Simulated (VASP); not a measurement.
Input of a VASP 6.6.1 run:

The input POSCAR:

```
Sn
1.0
   -1.9230715965      1.9230715965      1.8378122646
    1.9230715965     -1.9230715965      1.8378122646
    1.9230715965      1.9230715965     -1.8378122646
Sn
1
Direct
    0.0000000000      0.0000000000      0.0000000000
```

Contents of INCAR.step1:

```
SYSTEM = Sn
ALGO     = Normal         ! electronic algorithm
EDIFF    = 1E-4           ! SCF threshold, eV
ENCUT    = 520            ! plane-wave cutoff, eV
GGA      = PE             ! functional
ISMEAR   = 0              ! smearing method
LASPH    = .TRUE.         ! aspherical terms in the spheres
LCHARG   = .FALSE.        ! write CHGCAR
LREAL    = .FALSE.        ! projectors in reciprocal space
LWAVE    = .TRUE.         ! write WAVECAR
NBANDS   = 13             ! bands
NELM     = 100            ! most SCF steps
PREC     = Accurate       ! precision mode
SIGMA    = 0.15           ! smearing width, eV
```

The input INCAR.step2:

```
SYSTEM = Sn
ALGO     = Normal         ! electronic algorithm
EDIFF    = 1E-7           ! SCF threshold, eV
ENCUT    = 520            ! plane-wave cutoff, eV
ISIF     = 2              ! what is computed and relaxed
ISMEAR   = 0              ! smearing method
ISTART   = 1            
LASPH    = .TRUE.         ! aspherical terms in the spheres
LCHARG   = .TRUE.         ! write CHGCAR
LELF     = .TRUE.         ! ELF
LMIXTAU  = .TRUE.       
LREAL    = .FALSE.        ! projectors in reciprocal space
LVHAR    = .TRUE.       
LWAVE    = .FALSE.        ! write WAVECAR
METAGGA  = R2SCAN         ! meta-GGA
NBANDS   = 13             ! bands
NELM     = 100            ! most SCF steps
PREC     = Accurate       ! precision mode
SIGMA    = 0.15           ! smearing width, eV
```

File KPOINTS:

```
k-points
0
G
  18 18 18
  0 0 0
```

Potentials or basis: VASP PAW PBE potentials, release 64 (Sn_d).

Run with:

```bash
$ cat potpaw_PBE.64/Sn_d/POTCAR > POTCAR
$ cp INCAR.step1 INCAR
$ mpirun -np 1 vasp_std > vasp.out
$ cp INCAR.step2 INCAR
$ mpirun -np 1 vasp_std > vasp.out
```

Question: Predict the band gap on the k mesh.

Answer: Zero (bands 7 and 8 overlap by 10.85 eV).

Question: Estimate the pressure.

Answer: -0.4 GPa.

Stress tensor (GPa, compression positive):
```
-0.02  0.00  0.00
 0.00 -0.02  0.00
 0.00  0.00 -1.09
```

Caveat: the cell differs from its parent crystal (strain +0.015 along x and y, -0.030 along z); the PAW data sets were made with another functional, which shifts forces and pressure a little; spin-orbit coupling is left out, which moves the levels of the heavy elements.

Run time: the r2SCAN single point behind this took 8.9 min of wall time on one MPI rank of virtual AMD Turin. The host was shared with other jobs.
